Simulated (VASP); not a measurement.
# CdS (P6_3mc) in VASP: notebook

The runs below take CdS through single point, with PBEsol, r2SCAN.

Program: VASP 6.6.1. These are calculated values, not measurements. Logs are shortened: lines on timing, memory, paths and dates and some standing lists are left out, and cuts for length are marked.

### Step 1. The cell of the first run

It takes space group P6_3mc (No. 186, hexagonal). The conventional cell has a = 3.554 Å, b = 3.554 Å, c = 6.767 Å, α = 90.00°, β = 90.00°, γ = 120.00°. Within 3.0 Å of Cd (site symmetry 3m) lie 4 S at 2.26 to 2.34 Å. Within 3.0 Å of S (site symmetry 3m) lie 4 Cd at 2.26 to 2.34 Å.

### Step 2. Single point, PBEsol

INCAR

```
SYSTEM = CdS
ALGO = Normal ; EDIFF = 1E-6
ENCUT = 630 ; GGA = PS
GGA_COMPAT = .False. ; ISIF = 2
ISMEAR = -1 ; LASPH = .True.
LCHARG = .True. ; LELF = .True.
LREAL = .False. ; LVHAR = .True.
LWAVE = .False. ; NBANDS = 34
NELM = 120 ; PREC = Accurate
SIGMA = 0.05
```

KPOINTS

```
k-points
0
Gamma
  7 7 4
  0 0 0
```

POSCAR

```
CdS
1.0
    3.5541613110      0.0000000000      0.0000000000
   -1.7770806555      3.0779939845      0.0000000000
    0.0000000000      0.0000000000      6.7673479958
Cd S
2 2
Direct
    0.6666666667      0.3333333333      0.5201765315
    0.3333333333      0.6666666667      0.0201765315
    0.6666666667      0.3333333333      0.8548234685
    0.3333333333      0.6666666667      0.3548234685
```

Potentials or basis: VASP PAW PBE potentials, release 64 (Cd_sv_GW, S).

Command:

```
cat potpaw_PBE.64/Cd_sv_GW/POTCAR potpaw_PBE.64/S/POTCAR > POTCAR
mpirun -np 1 vasp_std > vasp.out
```

OUTCAR:

```text
SYSTEM = CdS
   EDIFF = 1E-6
   ENCUT = 630
   GGA = PS
   ISIF = 2
   ISMEAR = -1
   LASPH = .True.
   LREAL = .False.
   NELM = 120
   PREC = Accurate

 ion  position               nearest neighbor table
   1  0.667  0.333  0.520-   3 2.26   4 2.34   4 2.34   4 2.34
   2  0.333  0.667  0.020-   4 2.26   3 2.34   3 2.34   3 2.34
   3  0.667  0.333  0.855-   1 2.26   2 2.34   2 2.34   2 2.34
   4  0.333  0.667  0.355-   2 2.26   1 2.34   1 2.34   1 2.34

  LATTYP: Found a hexagonal cell.
 ALAT       =     3.5541613110
 C/A-ratio  =     1.9040632666

  Lattice vectors:

 A1 = (   3.5541613110,   0.0000000000,   0.0000000000)
 A2 = (  -1.7770806555,   3.0779939845,   0.0000000000)
 A3 = (   0.0000000000,   0.0000000000,   6.7673479958)

Analysis of symmetry for initial positions (statically):
=====================================================================
 Subroutine PRICEL returns:
 Original cell was already a primitive cell.

 Routine SETGRP: Setting up the symmetry group for a
 hexagonal supercell.

 Subroutine GETGRP returns: Found 12 space group operations
 (whereof  6 operations were pure point group operations)
 out of a pool of 24 trial point group operations.

The static configuration has the point symmetry C_3v.
 The point group associated with its full space group is C_6v.

Analysis of symmetry for dynamics (positions and initial velocities):
=====================================================================
 Subroutine PRICEL returns:
 Original cell was already a primitive cell.

 Routine SETGRP: Setting up the symmetry group for a
 hexagonal supercell.

 Subroutine GETGRP returns: Found 12 space group operations
 (whereof  6 operations were pure point group operations)
 out of a pool of 24 trial point group operations.

The dynamic configuration has the point symmetry C_3v.
 The point group associated with its full space group is C_6v.

 Subroutine INISYM returns: Found 12 space group operations
 (whereof  6 operations are pure point group operations),
 and found     1 'primitive' translations

----------------------------------------------------------------------------------------

                                     Primitive cell

  volume of cell :      74.0327

  direct lattice vectors                    reciprocal lattice vectors
     3.554161311  0.000000000  0.000000000     0.281360330  0.162443462  0.000000000
    -1.777080656  3.077993984  0.000000000     0.000000000  0.324886925  0.000000000
     0.000000000  0.000000000  6.767347996     0.000000000  0.000000000  0.147768373

  length of vectors
     3.554161311  3.554161311  6.767347996     0.324886925  0.324886925  0.147768373

  position of ions in fractional coordinates (direct lattice)
     0.666666667  0.333333333  0.520176531
     0.333333333  0.666666667  0.020176531
     0.666666667  0.333333333  0.854823469
     0.333333333  0.666666667  0.354823469

  ion indices of the primitive-cell ions
   primitive index   ion index
                 1           1
                 2           2
                 3           3
                 4           4

----------------------------------------------------------------------------------------

 KPOINTS: k-points

Automatic generation of k-mesh.
 Grid dimensions read from file:
 generate k-points for:    7    7    4

 Generating k-lattice:

  Cartesian coordinates                     Fractional coordinates (reciprocal lattice)
     0.040194333  0.023206209  0.000000000     0.142857143  0.000000000  0.000000000
     0.000000000  0.046412418  0.000000000     0.000000000  0.142857143  0.000000000
     0.000000000  0.000000000  0.036942093     0.000000000  0.000000000  0.250000000

  Length of vectors
     0.046412418  0.046412418  0.036942093

  Shift w.r.t. Gamma in fractional coordinates (k-lattice)
     0.000000000  0.000000000  0.000000000

 Subroutine IBZKPT returns following result:
 ===========================================

 Found     24 irreducible k-points:

 Following reciprocal coordinates:
            Coordinates               Weight
  0.000000  0.000000  0.000000      1.000000
  0.142857  0.000000  0.000000      6.000000
  0.285714  0.000000  0.000000      6.000000
  0.428571  0.000000  0.000000      6.000000
  0.142857  0.142857  0.000000      6.000000
  0.285714  0.142857  0.000000     12.000000
[... 16 lines left out ...]
  0.428571  0.142857  0.500000      6.000000
  0.285714  0.285714  0.500000      6.000000
   k-points           NKPTS =     24   k-points in BZ     NKDIM =     24   number of bands    NBANDS=     34
   number of dos      NEDOS =    301   number of ions     NIONS =      4
   total plane-waves  NPLWV =  50400
   dimension x,y,z NGX =    30 NGY =   30 NGZ =   56
   dimension x,y,z NGXF=    60 NGYF=   60 NGZF=  112
   ions per type =               2   2
   NGX,Y,Z   is equivalent  to a cutoff of  14.03, 14.03, 13.76 a.u.
   NGXF,Y,Z  is equivalent  to a cutoff of  28.07, 28.07, 27.51 a.u.
 SYSTEM =  CdS
   PREC   = accura    normal or accurate (medium, high low for compatibility)
   ISTART =      0    job   : 0-new  1-cont  2-samecut
   ICHARG =      2    charge: 1-file 2-atom 10-const
   ISPIN  =      1    spin polarized calculation?
   LNONCOLLINEAR =      F non collinear calculations
   LSORBIT =      F    spin-orbit coupling
   LASPH  =      T    aspherical Exc in radial PAW
   ENCUT  =  630.0 eV  46.30 Ry    6.80 a.u.   7.27  7.27 13.85*2*pi/ulx,y,z
   NELM   =    120;   NELMIN=  2; NELMDL= -5     # of ELM steps
   EDIFF  = 0.1E-05   stopping-criterion for ELM
   LREAL  =      F    real-space projection
   EDIFFG = 0.1E-04   stopping-criterion for IOM
   NSW    =      0    number of steps for IOM
   IBRION =     -1    ionic relax: 0-MD 1-quasi-New 2-CG
   NFREE  =      0    steps in history (QN), initial steepest desc. (CG)
   ISIF   =      2    stress and relaxation
   ISYM   =      2    0-nonsym 1-usesym 2-fastsym
   POTIM  = 0.5000    time-step for ionic-motion
   TEBEG  =    0.0;   TEEND  =   0.0 temperature during run
   PSTRESS=    0.0 pullay stress
   NELECT =      52.0000    total number of electrons
   NUPDOWN=      -1.0000    fix difference up-down
   EMIN   =  10.00;   EMAX   =-10.00  energy-range for DOS
   EFERMI =   0.00;   METHOD = LEGACY
   ISMEAR =    -1;   SIGMA  =   0.05  broadening in eV -4-tet -1-fermi 0-gaus
   EFERMI_NEDOS =   21; number of points for ismear=-14 and -15
   IALGO  =     38    algorithm
   IMIX   =      4    mixing-type and parameters
     AMIX     =   0.40;   BMIX     =  1.00
     AMIX_MAG =   1.60;   BMIX_MAG =  1.00
  volume/ion in A,a.u.               =      18.51       124.90
  Fermi-wavevector in a.u.,A,eV,Ry     =   1.455241  2.750006 28.813401  2.117725
  Thomas-Fermi vector in A             =   2.572298
   LORBIT       =      0    0 simple, 1 ext, 2 COOP (PROOUT), +10 PAW based schemes
   GGA     = PS    functional components
   LHFCALC =     F    Hartree Fock is set to
   AEXX    =    0.0000 exact exchange contribution
   IVDW    =     0    specifies the selected vdW correction
   LEPSILON=     F    determine dielectric tensor
   LRPA    =     F    only Hartree local field effects (RPA)
 non-spin polarized calculation
  energy-cutoff  :      630.00
  volume of cell :       74.03
 maximum number of plane-waves:      2704
 NGX is ok and might be reduce to    30

 number of electron      52.0000012 magnetization

 Free energy of the ion-electron system (eV)
  ---------------------------------------------------
  ext. energy  EPLUGINS =         0.00000000
  ---------------------------------------------------
  free energy    TOTEN  =       -11.84825608 eV

  energy without entropy =      -11.84825437  energy(sigma->0) =      -11.84825523

 E-fermi :   7.0123     XC(G=0): -11.0296

 val. band max:        6.5336906859   @ k =   0.0000   0.0000   0.0000
 cond. band min:       7.4489128566   @ k =   0.0000   0.0000   0.0000
 fundamental gap:      0.9152221708
 Fermi energy:         7.0122756469

 k-point     1 :       0.0000    0.0000    0.0000
  band No.  band energies     occupation
      1     -95.9706      2.00000
      2     -95.9705      2.00000
      3     -57.0859      2.00000
      4     -57.0841      2.00000
      5     -57.0658      2.00000
      6     -57.0658      2.00000
[... 26 lines left out ...]
     33      14.5522      0.00000
     34      14.5522      0.00000

 k-point     2 :       0.1429    0.0000    0.0000
  band No.  band energies     occupation
      1     -95.9705      2.00000
      2     -95.9705      2.00000
      3     -57.0858      2.00000
      4     -57.0841      2.00000
      5     -57.0668      2.00000
      6     -57.0666      2.00000
[... 26 lines left out ...]
     33      14.0701      0.00000
     34      15.1074      0.00000

 k-point     3 :       0.2857    0.0000    0.0000
  band No.  band energies     occupation
      1     -95.9704      2.00000
      2     -95.9704      2.00000
      3     -57.0853      2.00000
      4     -57.0840      2.00000
      5     -57.0690      2.00000
      6     -57.0688      2.00000
[... 26 lines left out ...]
     33      14.6016      0.00000
     34      15.9250      0.00000
[... 704 lines left out ...]
 k-point    23 :       0.4286    0.1429    0.5000
  band No.  band energies     occupation
      1     -95.9703      2.00000
      2     -95.9703      2.00000
      3     -57.0845      2.00000
      4     -57.0845      2.00000
      5     -57.0706      2.00000
      6     -57.0706      2.00000
[... 26 lines left out ...]
     33      15.8586      0.00000
     34      15.8586      0.00000

 k-point    24 :       0.2857    0.2857    0.5000
  band No.  band energies     occupation
      1     -95.9703      2.00000
      2     -95.9703      2.00000
      3     -57.0844      2.00000
      4     -57.0844      2.00000
      5     -57.0700      2.00000
      6     -57.0700      2.00000
[... 26 lines left out ...]
     33      15.5621      0.00000
     34      15.5623      0.00000

------------------------ aborting loop because EDIFF is reached ----------------------------------------

  FORCE on cell =-STRESS in cart. coord.  units (eV):
  Direction    XX          YY          ZZ          XY          YZ          ZX
  --------------------------------------------------------------------------------------
  -------------------------------------------------------------------------------------
  Total       13.7776355     13.7776355     13.7897746      0.0000000      0.0000000     -0.0000000
  in kB      298.1685690    298.1685690    298.4312776      0.0000000      0.0000000     -0.0000000
  external PRESSURE =     298.2561385 kB  Pullay stress =       0.0000000 kB

 VOLUME and BASIS-vectors are now :
 -----------------------------------------------------------------------------
  energy-cutoff  :      630.00
  volume of cell :       74.03
      direct lattice vectors                 reciprocal lattice vectors
     3.554161311  0.000000000  0.000000000     0.281360330  0.162443462  0.000000000
    -1.777080656  3.077993984  0.000000000     0.000000000  0.324886925  0.000000000
     0.000000000  0.000000000  6.767347996     0.000000000  0.000000000  0.147768373

 POSITION                                       TOTAL-FORCE (eV/Angst)
 -----------------------------------------------------------------------------------
      1.77708      1.02600      3.52022        -0.000000      0.000000      0.004540
     -0.00000      2.05200      0.13654        -0.000000      0.000000      0.004540
      1.77708      1.02600      5.78489         0.000000      0.000000     -0.004540
     -0.00000      2.05200      2.40121         0.000000     -0.000000     -0.004540
 -----------------------------------------------------------------------------------
    total drift:                               -0.000001      0.000000     -0.009206

  FREE ENERGIE OF THE ION-ELECTRON SYSTEM (eV)
  ---------------------------------------------------
  free  energy   TOTEN  =       -11.8482560814 eV

  energy  without entropy=      -11.8482543718  energy(sigma->0) =      -11.84825523
```

Wall time 1.8 min (1 thread of Intel Xeon Platinum 8375C at 2.90GHz (Ice Lake), shared host); peak memory 0.26 GiB.

What came out:

```
Free energy            : -11.8483 eV
Pressure               : 29.8 GPa
Largest force          : 0.005 eV/Å
Band gap on the k mesh : 0.92 eV
```

Forces in eV/Å, atoms in the order of the input:
```
Cd   0.000  0.000  0.005
Cd   0.000  0.000  0.005
S    0.000  0.000 -0.005
S    0.000  0.000 -0.005
```

Caveat: the cell stands under pressure; the PAW data sets were made with another functional, which shifts forces and pressure a little.

(Continued in part 2 of 2.)
